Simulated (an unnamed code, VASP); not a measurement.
## Zr3C2N in VASP and in the unnamed code

File INCAR:

```
PREC     = Accurate       # precision mode
ENCUT    = 600            # plane-wave cutoff, eV
EDIFF    = 1E-6           # SCF threshold, eV
ISMEAR   = 0              # smearing method
SIGMA    = 0.1            # smearing width, eV
LREAL    = False          # projectors in reciprocal space
LASPH    = True           # aspherical terms in the spheres
NELM     = 100            # most SCF steps
ALGO     = Normal         # electronic algorithm
ISIF     = 3              # what is computed and relaxed
LWAVE    = False          # write WAVECAR
LCHARG   = False          # write CHGCAR
GGA      = PE             # functional
IBRION   = 2              # ionic algorithm
NSW      = 100            # ionic steps
EDIFFG   = -0.01          # ionic threshold
```

Contents of KPOINTS:

```
Automatic mesh
0
Gamma
  9 9 12
```

File POSCAR:

```
Zr3C2N
1.0
    5.9476256421      0.0000000000      0.0000000000
   -2.9738128210      5.1507948982      0.0000000000
    0.0000000000      0.0000000000      3.1081775752
Zr C N
3 2 1
Direct
    0.5000000000      0.0000000000      0.5000000000
    0.5000000000      0.5000000000      0.5000000000
    0.0000000000      0.5000000000      0.5000000000
    0.3333333333      0.6666666667      0.0000000000
    0.6666666667      0.3333333333      0.0000000000
    0.0000000000      0.0000000000      0.0000000000
```

Input for the unnamed code:

```yaml
crystal:
  lattice:
    - [5.9476256421, 0.0, 0.0]
    - [-2.973812821, 5.1507948982, 0.0]
    - [0.0, 0.0, 3.1081775752]
  atoms:
    - { symbol: Zr, position: [0.5, 0.0, 0.5] }
    - { symbol: Zr, position: [0.5, 0.5, 0.5] }
    - { symbol: Zr, position: [0.0, 0.5, 0.5] }
    - { symbol: C, position: [0.3333333333, 0.6666666667, 0.0] }
    - { symbol: C, position: [0.6666666667, 0.3333333333, 0.0] }
    - { symbol: "N", position: [0.0, 0.0, 0.0] }
basis:
  ecutwfc: 420
kpoints:
  mp_grid: { grid: [9, 9, 12] }
hamiltonian:
  xc: pbe
scf:
  occupations: { method: gaussian, width: 0.1 }
output:
  forces: true
  stress: true
  eigenvalues: true
relax:
  adjacent_minimum: "off"
  f_tol: 0.01
  max_steps: 80
  cell: { stress_tol: 0.05 }
```

Change from the starting cell: species swapped into the YbCo3B2 type (P6/mmm, No. 191).

Alike in both runs: task relaxation of cell and atoms; functional PBE; k mesh 9 × 9 × 12; occupations gaussian, width 0.1 eV; no spin polarisation.

|  | VASP | unnamed code |
| --- | --- | --- |
| version | VASP 6.6.1 | unnamed code |
| potentials or method | VASP PAW PBE potentials, release 64 (Zr_sv, C, N) | scalar-relativistic, plane waves, PAW |
| plane-wave cutoff (eV) | 600 | 420 |
| valence electrons in the cell | 49 | 49 |

|  | VASP | unnamed code | unnamed code less VASP |
| --- | --- | --- | --- |
| gap on the k mesh at the Fermi level, each at its own relaxed structure (eV) | none | none | - |
| relaxed volume (Å³/atom) | 15.90 | 15.89 | -0.012 |
| relaxed length of the cell vector where the two differ most in proportion (Å) | 3.106 | 3.104 | -0.0012 |

A gap of «none» marks a metal or a gap that the smearing closes.

Run times:

|  | VASP | unnamed code |
| --- | --- | --- |
| wall time | not given | 63 s |
| run on | 1 core | 1 thread |
| processor | Intel Xeon 6975P-C (Granite Rapids) | Arm Neoverse V1 |
| launch command | `mpirun -np 1 vasp_std > vasp.out` | `dft run input.yaml --threads 1 --pin off --max-ram 2048MiB --backend cpu --events-out ev --progress --plain --runs-dir out` |

Each time is that of a single run on a shared host, so it is rough. The unnamed code's time covers its whole relaxation, of 4 steps. The unnamed code was a development build. These times show the scale of the cost.
